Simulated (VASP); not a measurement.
# Ir (Im-3m) in VASP: a series of runs

Runs on Ir. Level: r2SCAN. Tasks: single point, relaxation of cell and atoms.

Program: VASP 6.6.1. These are calculated values, not measurements. Logs are shortened: lines on timing, memory, paths and dates and some standing lists are left out, and cuts for length are marked.

## 1. The cell of the first run

Symmetry: Im-3m, No. 229, cubic system. The conventional cell has a = 3.051 Å, b = 3.051 Å, c = 3.051 Å, α = 90.00°, β = 90.00°, γ = 90.00°. Within 3.5 Å of Ir (site symmetry m-3m) lie 14 Ir at 2.64 to 3.05 Å.

This isn't the form of Ir at room conditions, which is fcc.

## 2. Single point, r2SCAN

POSCAR

```
Ir
1.0
   -1.5254903019      1.5254903019      1.5254903019
    1.5254903019     -1.5254903019      1.5254903019
    1.5254903019      1.5254903019     -1.5254903019
Ir
1
Direct
    0.0000000000      0.0000000000      0.0000000000
```

INCAR.step1

```
ALGO     = Normal         # electronic algorithm
EDIFF    = 1E-5           # SCF threshold, eV
ENCUT    = 550            # plane-wave cutoff, eV
GGA      = PE             # functional
GGA_COMPAT= False        
ISMEAR   = 0              # smearing method
LASPH    = True           # aspherical terms in the spheres
LCHARG   = False          # write CHGCAR
LREAL    = False          # projectors in reciprocal space
LWAVE    = True           # write WAVECAR
NBANDS   = 10             # bands
NELM     = 120            # most SCF steps
PREC     = Accurate       # precision mode
SIGMA    = 0.1            # smearing width, eV
```

INCAR.step2

```
ALGO     = Normal         # electronic algorithm
EDIFF    = 1E-6           # SCF threshold, eV
ENCUT    = 550            # plane-wave cutoff, eV
GGA_COMPAT= False        
ISIF     = 2              # what is computed and relaxed
ISMEAR   = 0              # smearing method
ISTART   = 1            
LASPH    = True           # aspherical terms in the spheres
LCHARG   = False          # write CHGCAR
LMIXTAU  = True         
LREAL    = False          # projectors in reciprocal space
LWAVE    = False          # write WAVECAR
METAGGA  = R2SCAN         # meta-GGA
NBANDS   = 10             # bands
NELM     = 120            # most SCF steps
PREC     = Accurate       # precision mode
SIGMA    = 0.1            # smearing width, eV
```

KPOINTS

```
k-points
0
Gamma
  8 8 8
```

Potentials or basis: VASP PAW PBE potentials, release 64 (Ir).

Run with:

```console
> cat potpaw_PBE.64/Ir/POTCAR > POTCAR
> cp INCAR.step1 INCAR
> mpirun -np 1 vasp_std > vasp.out
> cp INCAR.step2 INCAR
> mpirun -np 1 vasp_std > vasp.out
```

OUTCAR:

```text
EDIFF = 1E-6
   ENCUT = 550
   ISIF = 2
   ISMEAR = 0
   ISTART = 1
   LASPH = True
   LREAL = False
   METAGGA = R2SCAN
   NELM = 120
   PREC = Accurate

 ion  position               nearest neighbor table
   1  0.000  0.000  0.000-

  LATTYP: Found a body centered cubic cell.
 ALAT       =     3.0509806038

  Lattice vectors:

 A1 = (  -1.5254903019,   1.5254903019,   1.5254903019)
 A2 = (   1.5254903019,  -1.5254903019,   1.5254903019)
 A3 = (   1.5254903019,   1.5254903019,  -1.5254903019)

Analysis of symmetry for initial positions (statically):
=====================================================================
 Subroutine PRICEL returns:
 Original cell was already a primitive cell.

 Routine SETGRP: Setting up the symmetry group for a
 body centered cubic supercell.

 Subroutine GETGRP returns: Found 48 space group operations
 (whereof 48 operations were pure point group operations)
 out of a pool of 48 trial point group operations.

The static configuration has the point symmetry O_h .

Analysis of symmetry for dynamics (positions and initial velocities):
=====================================================================
 Subroutine PRICEL returns:
 Original cell was already a primitive cell.

 Routine SETGRP: Setting up the symmetry group for a
 body centered cubic supercell.

 Subroutine GETGRP returns: Found 48 space group operations
 (whereof 48 operations were pure point group operations)
 out of a pool of 48 trial point group operations.

The dynamic configuration has the point symmetry O_h .

 Subroutine INISYM returns: Found 48 space group operations
 (whereof 48 operations are pure point group operations),
 and found     1 'primitive' translations

----------------------------------------------------------------------------------------

                                     Primitive cell

  volume of cell :      14.2000

  direct lattice vectors                    reciprocal lattice vectors
    -1.525490302  1.525490302  1.525490302     0.000000000  0.327763473  0.327763473
     1.525490302 -1.525490302  1.525490302     0.327763473  0.000000000  0.327763473
     1.525490302  1.525490302 -1.525490302     0.327763473  0.327763473  0.000000000

  length of vectors
     2.642226709  2.642226709  2.642226709     0.463527549  0.463527549  0.463527549

  position of ions in fractional coordinates (direct lattice)
     0.000000000  0.000000000  0.000000000

  ion indices of the primitive-cell ions
   primitive index   ion index
                 1           1

----------------------------------------------------------------------------------------

 KPOINTS: k-points

Automatic generation of k-mesh.
 Grid dimensions read from file:
 generate k-points for:    8    8    8

 Generating k-lattice:

  Cartesian coordinates                     Fractional coordinates (reciprocal lattice)
     0.000000000  0.040970434  0.040970434     0.125000000  0.000000000  0.000000000
     0.040970434  0.000000000  0.040970434     0.000000000  0.125000000  0.000000000
     0.040970434  0.040970434  0.000000000     0.000000000  0.000000000  0.125000000

  Length of vectors
     0.057940944  0.057940944  0.057940944

  Shift w.r.t. Gamma in fractional coordinates (k-lattice)
     0.000000000  0.000000000  0.000000000

 Subroutine IBZKPT returns following result:
 ===========================================

 Found     29 irreducible k-points:

 Following reciprocal coordinates:
            Coordinates               Weight
  0.000000  0.000000  0.000000      1.000000
  0.125000  0.000000  0.000000     12.000000
  0.250000  0.000000  0.000000     12.000000
  0.375000  0.000000  0.000000     12.000000
  0.500000  0.000000  0.000000      6.000000
  0.125000  0.125000  0.000000     24.000000
[... 16 lines left out ...]
 -0.250000  0.250000  0.250000      6.000000
 -0.375000  0.375000  0.250000     24.000000
 [... further k-points ...]
   k-points           NKPTS =     29   k-points in BZ     NKDIM =     29   number of bands    NBANDS=     10
   number of dos      NEDOS =    301   number of ions     NIONS =      1
   total plane-waves  NPLWV =   8000
   dimension x,y,z NGX =    20 NGY =   20 NGZ =   20
   dimension x,y,z NGXF=    40 NGYF=   40 NGZF=   40
   ions per type =               1
   NGX,Y,Z   is equivalent  to a cutoff of  12.58, 12.58, 12.58 a.u.
   NGXF,Y,Z  is equivalent  to a cutoff of  25.17, 25.17, 25.17 a.u.
 SYSTEM =  unknown system
   PREC   = accura    normal or accurate (medium, high low for compatibility)
   ISTART =      1    job   : 0-new  1-cont  2-samecut
   ICHARG =      0    charge: 1-file 2-atom 10-const
   ISPIN  =      1    spin polarized calculation?
   LNONCOLLINEAR =      F non collinear calculations
   LSORBIT =      F    spin-orbit coupling
   LASPH  =      T    aspherical Exc in radial PAW
   ENCUT  =  550.0 eV  40.42 Ry    6.36 a.u.   5.05  5.05  5.05*2*pi/ulx,y,z
   NELM   =    120;   NELMIN=  2; NELMDL=  0     # of ELM steps
   EDIFF  = 0.1E-05   stopping-criterion for ELM
   LREAL  =      F    real-space projection
   EDIFFG = 0.1E-04   stopping-criterion for IOM
   NSW    =      0    number of steps for IOM
   IBRION =     -1    ionic relax: 0-MD 1-quasi-New 2-CG
   NFREE  =      0    steps in history (QN), initial steepest desc. (CG)
   ISIF   =      2    stress and relaxation
   ISYM   =      2    0-nonsym 1-usesym 2-fastsym
   POTIM  = 0.5000    time-step for ionic-motion
   TEBEG  =    0.0;   TEEND  =   0.0 temperature during run
   PSTRESS=    0.0 pullay stress
   NELECT =       9.0000    total number of electrons
   NUPDOWN=      -1.0000    fix difference up-down
   EMIN   =  10.00;   EMAX   =-10.00  energy-range for DOS
   EFERMI =   0.00;   METHOD = LEGACY
   ISMEAR =     0;   SIGMA  =   0.10  broadening in eV -4-tet -1-fermi 0-gaus
   EFERMI_NEDOS =   21; number of points for ismear=-14 and -15
   IALGO  =     38    algorithm
   IMIX   =      4    mixing-type and parameters
     AMIX     =   0.40;   BMIX     =  1.00
     AMIX_MAG =   1.60;   BMIX_MAG =  1.00
  volume/ion in A,a.u.               =      14.20        95.83
  Fermi-wavevector in a.u.,A,eV,Ry     =   1.406240  2.657409 26.905683  1.977512
  Thomas-Fermi vector in A             =   2.528621
   LORBIT       =      0    0 simple, 1 ext, 2 COOP (PROOUT), +10 PAW based schemes
   METAGGA = R2SCAN    functional components
   LHFCALC =     F    Hartree Fock is set to
   AEXX    =    0.0000 exact exchange contribution
   IVDW    =     0    specifies the selected vdW correction
   LEPSILON=     F    determine dielectric tensor
   LRPA    =     F    only Hartree local field effects (RPA)
 non-spin polarized calculation
 Gauss-broadening in eV      SIGMA  =   0.10
  energy-cutoff  :      550.00
  volume of cell :       14.20
 maximum number of plane-waves:       429
   NGX = 11   NGY = 11   NGZ = 11

 number of electron       8.9999999 magnetization

 Free energy of the ion-electron system (eV)
  ---------------------------------------------------
  ext. energy  EPLUGINS =         0.00000000
  ---------------------------------------------------
  free energy    TOTEN  =       -51.64569046 eV

  energy without entropy =      -51.63255332  energy(sigma->0) =      -51.63912189

 E-fermi :   9.8455     XC(G=0): -15.2796

 val. band max:        9.8070265557   @ k =   0.5000   0.0000   0.0000
 cond. band min:       9.8502670682   @ k =   0.3750   0.1250   0.1250
 fundamental gap:      0.0432405125
 Fermi energy:         9.8455457513

 k-point     1 :       0.0000    0.0000    0.0000
  band No.  band energies     occupation
      1      -1.3555      2.00000
      2       6.0329      2.00000
      3       6.0329      2.00000
      4       6.0329      2.00000
      5       9.2488      2.00000
      6       9.2488      2.00000
      7      27.7845      0.00000
      8      27.7845      0.00000
      9      27.7845      0.00000
     10      39.3476      0.00000

 k-point     2 :       0.1250    0.0000    0.0000
  band No.  band energies     occupation
      1      -0.6133      2.00000
      2       5.6957      2.00000
      3       5.9883      2.00000
      4       6.7056      2.00000
      5       8.8598      2.00000
      6       9.2778      2.00000
      7      28.0905      0.00000
      8      28.5311      0.00000
      9      28.9497      0.00000
     10      35.6416      0.00000

 k-point     3 :       0.2500    0.0000    0.0000
  band No.  band energies     occupation
      1       1.0995      2.00000
      2       4.9592      2.00000
      3       5.9242      2.00000
      4       8.5670      2.00000
      5       8.6929      2.00000
      6       9.4143      2.00000
      7      26.6233      0.00000
      8      26.9969      0.00000
      9      32.0237      0.00000
     10      35.0754      0.00000

 k-point     4 :       0.3750    0.0000    0.0000
  band No.  band energies     occupation
      1       1.9131      2.00000
      2       4.3077      2.00000
      3       7.5389      2.00000
      4       9.1462      2.00000
      5       9.6579      1.99204
      6      10.9906      0.00000
      7      21.5451      0.00000
      8      24.6739      0.00000
      9      30.1959      0.00000
     10      35.8345      0.00000

 k-point     5 :       0.5000    0.0000    0.0000
  band No.  band energies     occupation
      1       1.8584      2.00000
      2       4.0576      2.00000
      3       9.0960      2.00000
      4       9.7970      1.50753
      5       9.8070      1.41407
      6      12.3178      0.00000
      7      18.5529      0.00000
      8      23.6842      0.00000
      9      27.9734      0.00000
     10      36.2116      0.00000

 k-point     6 :       0.1250    0.1250    0.0000
  band No.  band energies     occupation
      1       0.6894      2.00000
      2       5.3659      2.00000
      3       5.5004      2.00000
      4       8.1581      2.00000
      5       8.4512      2.00000
      6       9.5016      2.00000
      7      28.0550      0.00000
      8      28.1724      0.00000
      9      29.9755      0.00000
     10      33.2631      0.00000
[... 183 lines left out ...]
 k-point    21 :      -0.3750   -0.3750    0.1250
  band No.  band energies     occupation
      1       4.4985      2.00000
      2       4.5266      2.00000
      3       4.5266      2.00000
      4       9.8784      0.64212
      5       9.8784      0.64212
      6      17.6839      0.00000
      7      19.4328      0.00000
      8      19.4328      0.00000
      9      32.3296      0.00000
     10      32.3297      0.00000

 k-point    22 :       0.2500    0.2500    0.2500
  band No.  band energies     occupation
      1       4.8494      2.00000
      2       4.8494      2.00000
      3       4.8494      2.00000
      4       9.9042      0.40651
      5       9.9042      0.40651
      6      15.9943      0.00000
      7      21.0311      0.00000
      8      21.0311      0.00000
      9      21.0311      0.00000
     10      40.2918      0.00000

 k-point    23 :      -0.2500    0.2500    0.2500
  band No.  band energies     occupation
      1       3.1265      2.00000
      2       5.1475      2.00000
      3       6.9263      2.00000
      4       6.9263      2.00000
      5       8.4280      2.00000
      6      10.6294      0.00000
      7      26.0171      0.00000
      8      29.1076      0.00000
      9      29.1076      0.00000
     10      29.9215      0.00000

 k-point    24 :      -0.3750    0.3750    0.2500
  band No.  band energies     occupation
      1       3.5840      2.00000
      2       4.2414      2.00000
      3       6.9345      2.00000
      4       7.7779      2.00000
      5      10.4948      0.00000
      6      12.3892      0.00000
      7      22.7804      0.00000
      8      25.7369      0.00000
      9      27.8434      0.00000
     10      31.1472      0.00000

 [... further k-points ...]

------------------------ aborting loop because EDIFF is reached ----------------------------------------

  FORCE on cell =-STRESS in cart. coord.  units (eV):
  Direction    XX          YY          ZZ          XY          YZ          ZX
  --------------------------------------------------------------------------------------
  -------------------------------------------------------------------------------------
  Total        1.4220427      1.4220427      1.4220427      0.0000000     -0.0000000     -0.0000000
  in kB      160.4482050    160.4482050    160.4482050      0.0000000     -0.0000000     -0.0000000
  external PRESSURE =     160.4482050 kB  Pullay stress =       0.0000000 kB

 VOLUME and BASIS-vectors are now :
 -----------------------------------------------------------------------------
  energy-cutoff  :      550.00
  volume of cell :       14.20
      direct lattice vectors                 reciprocal lattice vectors
    -1.525490302  1.525490302  1.525490302     0.000000000  0.327763473  0.327763473
     1.525490302 -1.525490302  1.525490302     0.327763473  0.000000000  0.327763473
     1.525490302  1.525490302 -1.525490302     0.327763473  0.327763473  0.000000000

 POSITION                                       TOTAL-FORCE (eV/Angst)
 -----------------------------------------------------------------------------------
      0.00000      0.00000      0.00000         0.000000      0.000000      0.000000
 -----------------------------------------------------------------------------------
    total drift:                                0.000000     -0.000000     -0.000000

  FREE ENERGIE OF THE ION-ELECTRON SYSTEM (eV)
  ---------------------------------------------------
  free  energy   TOTEN  =       -51.6456904638 eV

  energy  without entropy=      -51.6325533237  energy(sigma->0) =      -51.63912189
```

Run time: 28 s. Hardware: 1 thread of Intel Xeon 8481C, shared host; peak memory 0.13 GiB.

What came out:

* Free energy: -51.6457 eV
* Pressure: 16.0 GPa
* Band gap on the k mesh: zero (an odd number of electrons rules out a gap without spin polarisation)

Caveat: the k points lie up to 0.36 Å⁻¹ apart, too coarse for converged energies and pressures of a metal; the PAW data sets were made with another functional, which shifts forces and pressure a little; spin-orbit coupling is left out, which moves the levels of the heavy elements.

## 3. Relaxation of cell and atoms, r2SCAN

POSCAR is that of step 2.

INCAR.step1

```
ALGO = Normal
EDIFF = 1E-5
EDIFFG = -0.005
ENCUT = 550
GGA = PE
GGA_COMPAT = F
IBRION = 2
ISIF = 3
ISMEAR = 0
LASPH = T
LCHARG = F
LREAL = F
LWAVE = T
NELM = 120
NELMIN = 4
NSW = 100
PREC = Accurate
SIGMA = 0.1
```

INCAR.step2

```
ALGO = Normal
EDIFF = 1E-7
EDIFFG = -0.05
ENCUT = 550
GGA_COMPAT = F
IBRION = 2
ISIF = 3
ISMEAR = 0
ISTART = 1
LASPH = T
LCHARG = F
LMIXTAU = T
LREAL = F
LWAVE = F
METAGGA = R2SCAN
NELM = 120
NELMIN = 4
NSW = 100
PREC = Accurate
SIGMA = 0.1
```

KPOINTS

```
k-points
0
Gamma
  10 10 10
```

Potentials or basis: VASP PAW PBE potentials, release 64 (Ir).

Run with:

```console
> cat potpaw_PBE.64/Ir/POTCAR > POTCAR
> cp INCAR.step1 INCAR
> mpirun -np 1 vasp_std > vasp.out
> cp INCAR.step2 INCAR
> mpirun -np 1 vasp_std > vasp.out
```

It took 2 min on 1 thread of Intel Xeon 8481C, shared host; peak memory 0.14 GiB.

It converged, with:

* Free energy: -51.7005 eV
* Relaxed volume: 14.82 Å³/atom
* Relaxed cell: a = 2.680 Å, b = 2.680 Å, c = 2.680 Å, α = 109.47°, β = 109.47°, γ = 109.47°
* Space group after relaxing (to 0.1 Å): Im-3m (No. 229)
* Energy gained by relaxing: 28.8 meV/atom
* Ionic steps: 4
* Pressure after relaxing: -0.1 GPa
* Band gap on the k mesh: zero (an odd number of electrons rules out a gap without spin polarisation)

The path:
```tsv
step	energy change (eV)	largest force (eV/Å)	pressure (GPa)	volume (Å³)
1	0.0000	0.0000	15.81	14.20
2	0.2833	0.0000	-34.59	17.28
3	-0.0286	0.0000	-0.99	14.86
4	-0.0288	0.0000	-0.08	14.82
```

Final structure:
```yaml
crystal:
  lattice:
    - [-1.54733, 1.54733, 1.54733]
    - [1.54733, -1.54733, 1.54733]
    - [1.54733, 1.54733, -1.54733]
  atoms:
    - { symbol: Ir, position: [0.00000, 0.00000, 0.00000] }
```

Levels at points of the mesh, in eV from the Fermi level:
```
           k point  band 1  band 2  band 3  band 4  band 5  band 6  band 7  band 8
(0.00, 0.00, 0.00)  -10.76   -3.58   -3.58   -3.58   -0.55   -0.55   17.92   17.92
(0.50, 0.00, 0.00)   -7.54   -5.43   -0.71   -0.06    0.03    2.29    8.20   13.81
(0.50, 0.50, 0.50)   -7.10   -7.10    1.59    1.59    1.59    8.33    8.33    8.33
```

Caveat: the PAW data sets were made with another functional, which shifts forces and pressure a little; spin-orbit coupling is left out, which moves the levels of the heavy elements.

The gap in the log of VASP goes by the Fermi energy; the results here count the filled bands.